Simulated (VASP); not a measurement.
GaN: vibrations by perturbation theory with PBE

Crystal: GaN.

```
CELL_PARAMETERS angstrom
3.21838 0.00000 0.00000
-1.60919 2.78720 0.00000
0.00000 0.00000 5.24299
ATOMIC_POSITIONS crystal
Ga 0.33333 0.66667 0.00013
Ga 0.66667 0.33333 0.50013
N 0.33333 0.66667 0.37687
N 0.66667 0.33333 0.87687
```

| Quantity | Value |
| --- | --- |
| Program | VASP 6.6.1 |
| Task | vibrations by perturbation theory |
| Functional | PBE |
| Potentials or basis | VASP PAW PBE potentials, release 64 (Ga_d, N) |
| Cutoff | 520 eV |
| k mesh | 8 × 8 × 5 |
| Occupations | gaussian, width 0.01 eV |
| Spin | no spin polarisation |
| Dipole correction | no |
| Further INCAR settings | ALGO = Normal; EDIFF = 1e-08; NBANDS = 26; IBRION = 8; NSW = 1 |

```json
{
 "Electronic dielectric tensor (diagonal)": "6.10, 6.10, 6.25",
 "Born charges (mean of the diagonal)": "Ga +2.68; N -2.68 e",
 "Highest phonon frequency at Γ, LO-TO splitting left out": "654 cm⁻¹"
}
```

Phonon frequencies in cm⁻¹ (negative: imaginary):
| q point | frequencies |
| --- | --- |
| (0.000, 0.000, 0.000) | -1 -1 0 135 135 319 498 521 521 529 529 654 |

Electronic dielectric tensor:
```
6.10 0.00 0.00
0.00 6.10 0.00
0.00 0.00 6.25
```

Born effective charge tensors (e):
atom 1, Ga
```
2.64 0.00 0.00
0.00 2.64 0.00
0.00 0.00 2.78
```
atom 2, Ga
```
2.64 0.00 0.00
0.00 2.64 0.00
0.00 0.00 2.78
```
atom 3, N
```
-2.64  0.00  0.00
 0.00 -2.64  0.00
 0.00  0.00 -2.78
```
atom 4, N
```
-2.64  0.00  0.00
 0.00 -2.64  0.00
 0.00  0.00 -2.78
```

Wall time 13 min on 1 thread of AMD EPYC 9R45 96-Core Processor (Zen 5), with other jobs on the host, peak memory 0.48 GiB.
